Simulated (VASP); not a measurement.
# Pd in VASP: single point with PBE

Aim: the single point of Pd with PBE.

Program: VASP 6.6.1. These are calculated values, not measurements. Logs are shortened: lines on timing, memory, paths and dates and some standing lists are left out, and cuts for length are marked.

### Step 1. The cell of the first run

The cell holds a sublattice, 1 atom: a = 4.171 Å, b = 4.171 Å, c = 4.171 Å, α = 60.00°, β = 60.00°, γ = 60.00°.

### Step 2. Single point, PBE

Contents of INCAR:

```
SYSTEM = Pd
PREC = Accurate
ENCUT = 400
EDIFF = 1E-6
ISMEAR = 0
SIGMA = 0.1
LREAL = .FALSE.
LASPH = .TRUE.
NELM = 120
ALGO = Normal
ISIF = 2
LWAVE = .FALSE.
LCHARG = .TRUE.
GGA = PE
LELF = .TRUE.
LVHAR = .TRUE.
NBANDS = 11
GGA_COMPAT = .FALSE.
```

Contents of KPOINTS:

```
regular mesh
0
G
  10 10 10
  0 0 0
```

Contents of POSCAR:

```
Pd
1.0
    0.0000000000      2.9495355677      2.9495355677
    2.9495355677      0.0000000000      2.9495355677
    2.9495355677      2.9495355677      0.0000000000
Pd
1
Direct
    0.0000000000      0.0000000000      0.0000000000
```

Potentials or basis: VASP PAW PBE potentials, release 64 (Pd).

Launch:

```console
> cat potpaw_PBE.64/Pd/POTCAR > POTCAR
> mpirun -np 1 vasp_std > vasp.out
```

OUTCAR:

```text
SYSTEM = Pd
   PREC = Accurate
   ENCUT = 400
   EDIFF = 1E-6
   ISMEAR = 0
   LREAL = .FALSE.
   LASPH = .TRUE.
   NELM = 120
   ISIF = 2
   GGA = PE

 ion  position               nearest neighbor table
   1  0.000  0.000  0.000-

  LATTYP: Found a face centered cubic cell.
 ALAT       =     5.8990711354

  Lattice vectors:

 A1 = (   0.0000000000,   2.9495355677,   2.9495355677)
 A2 = (   2.9495355677,   0.0000000000,   2.9495355677)
 A3 = (   2.9495355677,   2.9495355677,   0.0000000000)

Analysis of symmetry for initial positions (statically):
=====================================================================
 Subroutine PRICEL returns:
 Original cell was already a primitive cell.

 Routine SETGRP: Setting up the symmetry group for a
 face centered cubic supercell.

 Subroutine GETGRP returns: Found 48 space group operations
 (whereof 48 operations were pure point group operations)
 out of a pool of 48 trial point group operations.

The static configuration has the point symmetry O_h .

Analysis of symmetry for dynamics (positions and initial velocities):
=====================================================================
 Subroutine PRICEL returns:
 Original cell was already a primitive cell.

 Routine SETGRP: Setting up the symmetry group for a
 face centered cubic supercell.

 Subroutine GETGRP returns: Found 48 space group operations
 (whereof 48 operations were pure point group operations)
 out of a pool of 48 trial point group operations.

The dynamic configuration has the point symmetry O_h .

 Subroutine INISYM returns: Found 48 space group operations
 (whereof 48 operations are pure point group operations),
 and found     1 'primitive' translations

----------------------------------------------------------------------------------------

                                     Primitive cell

  volume of cell :      51.3205

  direct lattice vectors                    reciprocal lattice vectors
     0.000000000  2.949535568  2.949535568    -0.169518213  0.169518213  0.169518213
     2.949535568  0.000000000  2.949535568     0.169518213 -0.169518213  0.169518213
     2.949535568  2.949535568  0.000000000     0.169518213  0.169518213 -0.169518213

  length of vectors
     4.171273203  4.171273203  4.171273203     0.293614159  0.293614159  0.293614159

[... 82 lines left out ...]
   IBRION =     -1    ionic relax: 0-MD 1-quasi-New 2-CG
   NFREE  =      0    steps in history (QN), initial steepest desc. (CG)
   ISIF   =      2    stress and relaxation
   ISYM   =      2    0-nonsym 1-usesym 2-fastsym
   POTIM  = 0.5000    time-step for ionic-motion
   TEBEG  =    0.0;   TEEND  =   0.0 temperature during run
   PSTRESS=    0.0 pullay stress
   NELECT =      10.0000    total number of electrons
   NUPDOWN=      -1.0000    fix difference up-down
   EMIN   =  10.00;   EMAX   =-10.00  energy-range for DOS
   EFERMI =   0.00;   METHOD = LEGACY
   ISMEAR =     0;   SIGMA  =   0.10  broadening in eV -4-tet -1-fermi 0-gaus
   EFERMI_NEDOS =   21; number of points for ismear=-14 and -15
   IALGO  =     38    algorithm
   IMIX   =      4    mixing-type and parameters
     AMIX     =   0.40;   BMIX     =  1.00
     AMIX_MAG =   1.60;   BMIX_MAG =  1.00
  volume/ion in A,a.u.               =      51.32       346.33
  Fermi-wavevector in a.u.,A,eV,Ry     =   0.949098  1.793536 12.255959  0.900788
  Thomas-Fermi vector in A             =   2.077349
   LORBIT       =      0    0 simple, 1 ext, 2 COOP (PROOUT), +10 PAW based schemes
   GGA     = PE    functional components
   LHFCALC =     F    Hartree Fock is set to
   AEXX    =    0.0000 exact exchange contribution
   IVDW    =     0    specifies the selected vdW correction
   LEPSILON=     F    determine dielectric tensor
   LRPA    =     F    only Hartree local field effects (RPA)
 non-spin polarized calculation
 Gauss-broadening in eV      SIGMA  =   0.10
  energy-cutoff  :      400.00
  volume of cell :       51.32
 maximum number of plane-waves:       951
   NGX = 13   NGY = 13   NGZ = 13

 number of electron      10.0000007 magnetization

 Free energy of the ion-electron system (eV)
  ---------------------------------------------------
  ext. energy  EPLUGINS =         0.00000000
  ---------------------------------------------------
  free energy    TOTEN  =        -2.29836172 eV

  energy without entropy =       -2.26662019  energy(sigma->0) =       -2.28249096

 E-fermi :  -0.9655     XC(G=0):  -6.8076

 val. band max:       -0.9990420887   @ k =   0.5000   0.5000   0.0000
 cond. band min:      -0.9636412078   @ k =   0.3000   0.1000   0.0000
 fundamental gap:      0.0354008809
 Fermi energy:        -0.9655176151

 k-point     1 :       0.0000    0.0000    0.0000
  band No.  band energies     occupation
      1      -2.4155      2.00000
      2      -1.3648      2.00000
      3      -1.3648      2.00000
      4      -1.3648      2.00000
      5      -1.1766      1.99717
      6      -1.1766      1.99717
      7      10.2871      0.00000
      8      10.2871      0.00000
      9      10.2871      0.00000
     10      11.5815      0.00000
     11      13.2772      0.00000
[... 309 lines left out ...]
 k-point    24 :       0.4000    0.3000    0.0000
  band No.  band energies     occupation
      1      -1.5708      2.00000
      2      -1.5366      2.00000
      3      -1.1337      1.98260
      4      -1.1284      1.97878
      5      -1.0414      1.71669
      6       0.1063      0.00000
      7       5.0596      0.00000
      8       6.3250      0.00000
      9       6.9753      0.00000
     10       9.1553      0.00000
     11      10.2753      0.00000

 [... further k-points ...]

------------------------ aborting loop because EDIFF is reached ----------------------------------------

  FORCE on cell =-STRESS in cart. coord.  units (eV):
  Direction    XX          YY          ZZ          XY          YZ          ZX
  --------------------------------------------------------------------------------------
  -------------------------------------------------------------------------------------
  Total       -1.7507836     -1.7507836     -1.7507836      0.0000000      0.0000000      0.0000000
  in kB      -54.6577990    -54.6577990    -54.6577990      0.0000000      0.0000000      0.0000000
  external PRESSURE =     -54.6577990 kB  Pullay stress =       0.0000000 kB

 VOLUME and BASIS-vectors are now :
 -----------------------------------------------------------------------------
  energy-cutoff  :      400.00
  volume of cell :       51.32
      direct lattice vectors                 reciprocal lattice vectors
     0.000000000  2.949535568  2.949535568    -0.169518213  0.169518213  0.169518213
     2.949535568  0.000000000  2.949535568     0.169518213 -0.169518213  0.169518213
     2.949535568  2.949535568  0.000000000     0.169518213  0.169518213 -0.169518213

 POSITION                                       TOTAL-FORCE (eV/Angst)
 -----------------------------------------------------------------------------------
      0.00000      0.00000      0.00000         0.000000      0.000000      0.000000
 -----------------------------------------------------------------------------------
    total drift:                               -0.000000     -0.000000     -0.000000

  FREE ENERGIE OF THE ION-ELECTRON SYSTEM (eV)
  ---------------------------------------------------
  free  energy   TOTEN  =        -2.2983617189 eV

  energy  without entropy=       -2.2666201946  energy(sigma->0) =       -2.28249096
```

OSZICAR:

```text
N       E                     dE             d eps       ncg     rms          rms(c)
DAV:   1     0.361494716436E+02    0.36149E+02   -0.34504E+03  1034   0.572E+02
DAV:   2    -0.151321934147E+01   -0.37663E+02   -0.34939E+02  1140   0.123E+02
DAV:   3    -0.245869294250E+01   -0.94547E+00   -0.90139E+00  1165   0.205E+01
DAV:   4    -0.246385860637E+01   -0.51657E-02   -0.51649E-02  1186   0.174E+00
DAV:   5    -0.246395434968E+01   -0.95743E-04   -0.95742E-04  1193   0.241E-01    0.292E+00
DAV:   6    -0.235690480690E+01    0.10705E+00   -0.25901E+00  1100   0.855E+00    0.232E+00
DAV:   7    -0.229903881355E+01    0.57866E-01   -0.39070E-01  1094   0.364E+00    0.773E-01
DAV:   8    -0.229857083809E+01    0.46798E-03   -0.78291E-03  1067   0.375E-01    0.128E-01
DAV:   9    -0.229834664062E+01    0.22420E-03   -0.11996E-03  1142   0.179E-01    0.163E-02
DAV:  10    -0.229836096399E+01   -0.14323E-04   -0.14244E-05  1085   0.264E-02    0.498E-03
DAV:  11    -0.229836171886E+01   -0.75486E-06   -0.44563E-06  1109   0.129E-02
   1 F= -.22983617E+01 E0= -.22824910E+01  d E =-.317415E-01
```

stdout:

```text
POSCAR found type information on POSCAR Pd
 POSCAR found :  1 types and       1 ions
 scaLAPACK will be used
 LDA part: xc-table for (Slater+PW92), standard interpolation
 POSCAR, INCAR and KPOINTS ok, starting setup
 FFT: planning ... GRIDC
 FFT: planning ... GRID_SOFT
 FFT: planning ... GRID
 WAVECAR not read
 entering main loop
```

Run time: 13 s. Hardware: 1 thread of AMD EPYC 7R13 (Zen 3), shared host; peak memory 0.13 GiB.

Results:

- Free energy: -2.2984 eV
- Pressure: -5.5 GPa
- Band gap on the k mesh: zero (bands 5 and 6 overlap by 0.18 eV)

Levels at points of the mesh, in eV from the Fermi level:
```csv
k point,band 3,band 4,band 5,band 6,band 7,band 8
"(0.00, 0.00, 0.00)",-0.40,-0.40,-0.21,-0.21,11.25,11.25
"(0.50, 0.00, 0.00)",-0.39,-0.07,-0.07,2.03,2.61,9.99
"(0.50, 0.50, 0.00)",-0.07,-0.03,-0.03,3.16,3.38,7.31
```

The gap in the log of VASP goes by the Fermi energy; the results here count the filled bands.